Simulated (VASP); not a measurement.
A run of VASP 6.6.1 is set up as follows.

INCAR

```
SYSTEM = WS2
ALGO = Normal ; EDIFF = 1E-6
ENCUT = 520 ; GGA = PE
ISIF = 2 ; ISMEAR = 0
ISPIN = 2 ; LASPH = .TRUE.
LCHARG = .FALSE. ; LDAU = .TRUE.
LDAUJ = 0 0 ; LDAUL = 2 -1
LDAUPRINT = 1 ; LDAUTYPE = 2
LDAUU = 4 0 ; LMAXMIX = 4
LORBIT = 11 ; LREAL = .FALSE.
LWAVE = .FALSE. ; MAGMOM = 0 0 0 0 0 0
NBANDS = 39 ; NELM = 150
PREC = Accurate ; SIGMA = 0.05
```

Contents of KPOINTS:

```
k-points
0
G
  7 7 2
  0 0 0
```

POSCAR

```
WS2
1.0
    3.1799994900      0.0000000000      0.0000000000
   -1.5899997400      2.7539603400      0.0000000000
    0.0000000000      0.0000000000     12.4999993200
W S
2 4
Direct
    0.3333333333      0.6666666667      0.2500000000
    0.6666666667      0.3333333333      0.7500000000
    0.3333333333      0.6666666667      0.6200000000
    0.6666666667      0.3333333333      0.1200000000
    0.3333333333      0.6666666667      0.8800000000
    0.6666666667      0.3333333333      0.3800000000
```

Potentials or basis: VASP PAW PBE potentials, release 64 (W_sv, S).

Launch:

```console
$ cat potpaw_PBE.64/W_sv/POTCAR potpaw_PBE.64/S/POTCAR > POTCAR
$ mpirun -np 1 vasp_std > vasp.out
```

**Question.** What does it give for the pressure?

**Answer.** -0.6 GPa.

**Question.** What does it give for the net moment?

**Answer.** 0.00 μB per cell.

**Question.** What does it give for the largest force?

**Answer.** 0.710 eV/Å.

Stress tensor (GPa, compression positive):
```
 0.92  0.00  0.00
 0.00  0.92  0.00
 0.00  0.00 -3.66
```

Caveat: this functional lacks dispersion, which binds layers or chains, so the pressure and a relaxed spacing across them are unreliable.

Time and hardware: the PBE+U single point behind this (6 atoms in its input) took 2 min on one MPI rank of Intel Xeon Platinum 8259CL (Skylake/Cascade Lake). The host was shared with other jobs.
